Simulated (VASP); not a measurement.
A run of VASP 6.6.1 is set up as follows.

INCAR

```
SYSTEM = Si40H19C
  PREC = Accurate
  ENCUT = 520
  EDIFF = 1E-6
  ISMEAR = -1
  SIGMA = 0.05
  LREAL = Auto
  LASPH = .TRUE.
  NELM = 200
  ALGO = Normal
  ISIF = 2
  LWAVE = .FALSE.
  LCHARG = .FALSE.
  ISPIN = 2
  MAGMOM = 0 0 0 0 0 0 0 0 0 0 0 0 0 0 0 0 0 0 0 0 0 0 0 0 0 0 0 0 0 0 0 0 0 0 0 0 0 0 0 0 0 0 0 0 0 0 0 0 0 0 0 0 0 0 0 0 0 0 0 0
  LORBIT = 11
  GGA = CA
  NBANDS = 132
  GGA_COMPAT = .FALSE.
  NELMDL = -8
```

Contents of KPOINTS:

```
regular mesh
0
G
  1 1 1
  0 0 0
```

File POSCAR:

```
Si40H19C
1.0
    7.6791800000      0.0000000000      0.0000000000
    0.0000000000     15.3583590000      0.0000000000
    0.0000000000      0.0000000000     18.2555000000
H Si C
19 40 1
Direct
    0.4093926695      0.0000000000      0.0547780121
    0.0906086327      0.0000000000      0.0547780121
    0.9093939718      0.0000000000      0.0547780121
    0.5906099349      0.0000000000      0.0547780121
    0.4093926695      0.2500006674      0.0547780121
    0.0906086327      0.2500006674      0.0547780121
    0.9093939718      0.2500006674      0.0547780121
    0.5906099349      0.2500006674      0.0547780121
    0.4093926695      0.5000013348      0.0547780121
    0.0906086327      0.5000013348      0.0547780121
    0.9093939718      0.5000013348      0.0547780121
    0.5906099349      0.5000013348      0.0547780121
    0.4093926695      0.7500020022      0.0547780121
    0.0906086327      0.7500020022      0.0547780121
    0.9093939718      0.7500020022      0.0547780121
    0.5906099349      0.7500020022      0.0547780121
    0.2625410526      0.7371816221      0.4456191285
    0.3956021346      0.8348287730      0.4579660924
    0.2177706474      0.8237468599      0.3881241270
    0.2500006511      0.0000000000      0.1021883816
    0.7500019533      0.0000000000      0.1021883816
    0.2500006511      0.2500006674      0.1021883816
    0.7500019533      0.2500006674      0.1021883816
    0.2500006511      0.5000013348      0.1021883816
    0.7500019533      0.5000013348      0.1021883816
    0.2500006511      0.7500020022      0.1021883816
    0.7500019533      0.7500020022      0.1021883816
    0.2456902951      0.1283144898      0.1842184547
    0.7325131069      0.1262179117      0.1696584591
    0.2420180280      0.3797476019      0.1829476048
    0.7454181306      0.3761534680      0.1802415710
    0.1984456674      0.6242594017      0.1634301991
    0.6719988332      0.6238426905      0.1553723535
    0.2413669168      0.8810446481      0.1776943935
    0.7355993739      0.8692334904      0.1696913259
   -0.0027216448      0.1129743093      0.2283750103
    0.5167218375      0.1345716688      0.2531072827
    0.0009245779      0.3679494665      0.2557421051
    0.4978917020      0.3654231549      0.2600093123
   -0.0649157853      0.6177548005      0.2091753170
    0.5550853086      0.6231329792      0.2654159021
   -0.0031513781      0.8748200247      0.2514748980
    0.4717560990      0.8795340700      0.2571060776
   -0.0026956003     -0.0044926675      0.3273917450
    0.4788271664      0.0048507787      0.3319437978
   -0.0065632008      0.2367896206      0.3134014407
    0.4762096995      0.2487635561      0.3483005122
   -0.0413455603      0.5124505815      0.3063076881
    0.4367002727      0.5016551573      0.3232231382
   -0.0289484033      0.7281572204      0.2922242612
    0.4575488529      0.7546509363      0.3284873052
    0.2222763368      0.0420878298      0.4047109090
    0.7493899088      0.0421594521      0.3403412670
    0.2335535825      0.1634875184      0.3207033497
    0.7459520418      0.1881320784      0.3545178165
    0.2006073565      0.5514195885      0.3795623237
    0.7073541706      0.5449735873      0.3667990469
    0.2318216268      0.6559164296      0.2912875572
    0.7243872393      0.6902430136      0.3753608502
    0.3203857704      0.7878576090      0.4177645093
```

Potentials or basis: VASP PAW LDA potentials, release 64 (H, Si, C).

Launch:

```bash
$ cat potpaw_LDA.64/H/POTCAR potpaw_LDA.64/Si/POTCAR potpaw_LDA.64/C/POTCAR > POTCAR
$ mpirun -np 1 vasp_gam > vasp.out
```

(1) What does it give for the largest force?

(2) Predict the band gap on the k mesh.

Results:

(1) 4.160 eV/Å.

(2) 0.65 eV.

Caveat: the k points lie up to 0.82 Å⁻¹ apart, too coarse for converged energies, forces and pressures; there is no dipole correction, which matters where the two faces differ; no moment was typed at the start, so none could form.

The LDA single point behind this (60 atoms in its input) took 37 min of wall time on one MPI rank of virtual AMD Turin. The host was shared, so the time is rough.
